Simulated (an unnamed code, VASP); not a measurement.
## Sn in VASP and in the unnamed code

```xyz
1
Lattice="3.5443 0.0000 0.0000 -1.7722 3.0695 0.0000 0.0000 0.0000 3.3117" Properties=species:S:1:pos:R:3 pbc="T T T"
Sn    0.0000    0.0000    0.0000
```

Alike in both runs: task relaxation of cell and atoms; functional PBEsol; k mesh 6 × 6 × 6; occupations gaussian, width 0.1 eV; no spin polarisation.

|  | VASP | unnamed code |
| --- | --- | --- |
| version | VASP 6.6.1 | unnamed code |
| potentials or method | VASP PAW PBE potentials, release 64 (Sn_d), cutoff 500 eV | scalar-relativistic, plane waves, PAW |
| valence electrons in the cell | 14 | 14 |

|  | VASP | unnamed code | unnamed code less VASP |
| --- | --- | --- | --- |
| gap on the k mesh at the Fermi level, each at its own relaxed structure (eV) | none | none | - |
| relaxed volume (Å³/atom) | 27.23 | 27.23 | +0.006 |
| relaxed length of the cell vector where the two differ most in proportion (Å) | 3.178 | 3.178 | +0.0004 |

VASP's potentials were made for PBE, not for PBEsol. A gap of «none» marks a metal or a gap that the smearing closes.

Noted on VASP's run: the volume moved by over 15 %.
